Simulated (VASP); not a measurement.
A run of VASP 6.6.1:

The input INCAR:

```
SYSTEM = Te2Mo
PREC     = Accurate       ! precision mode
ENCUT    = 500            ! plane-wave cutoff, eV
EDIFF    = 1E-6           ! SCF threshold, eV
ISMEAR   = 0              ! smearing method
SIGMA    = 0.05           ! smearing width, eV
LREAL    = .FALSE.        ! projectors in reciprocal space
LASPH    = .TRUE.         ! aspherical terms in the spheres
NELM     = 120            ! most SCF steps
ALGO     = Normal         ! electronic algorithm
ISIF     = 2              ! what is computed and relaxed
LWAVE    = .FALSE.        ! write WAVECAR
LCHARG   = .FALSE.        ! write CHGCAR
GGA      = PE             ! functional
IVDW     = 12             ! dispersion correction
NBANDS   = 35             ! bands
GGA_COMPAT= .FALSE.
```

File KPOINTS:

```
regular mesh
0
G
  9 9 2
  0 0 0
```

Contents of POSCAR:

```
Te2Mo
1.0
    3.4971168434      0.0000000000      0.0000000000
   -1.7485584217      3.0285920264      0.0000000000
    0.0000000000      0.0000000000     13.7100447864
Te Mo
4 2
Direct
    0.3333333333      0.6666666667      0.1174002796
    0.4493447887      0.3333333333      0.6175370250
    0.6666666667      0.3333333333      0.8825997204
    0.3333333333      0.6666666667      0.3824629750
    0.3333333333      0.6666666667      0.7500692155
    0.6666666667      0.3333333333      0.2499307845
```

Potentials or basis: VASP PAW PBE potentials, release 64 (Te, Mo_sv).

Command:

```console
$ cat potpaw_PBE.64/Te/POTCAR potpaw_PBE.64/Mo_sv/POTCAR > POTCAR
$ mpirun -np 1 vasp_std > vasp.out
```

Hardware: 1 thread of Oxide Virtual Turin-like Processor (shared host).

How long does it take, and how much memory?

It took 14 min on 1 thread of Oxide Virtual Turin-like Processor, on a shared host, peak memory 0.44 GiB. Counts: scf iterations 17, k points 82.
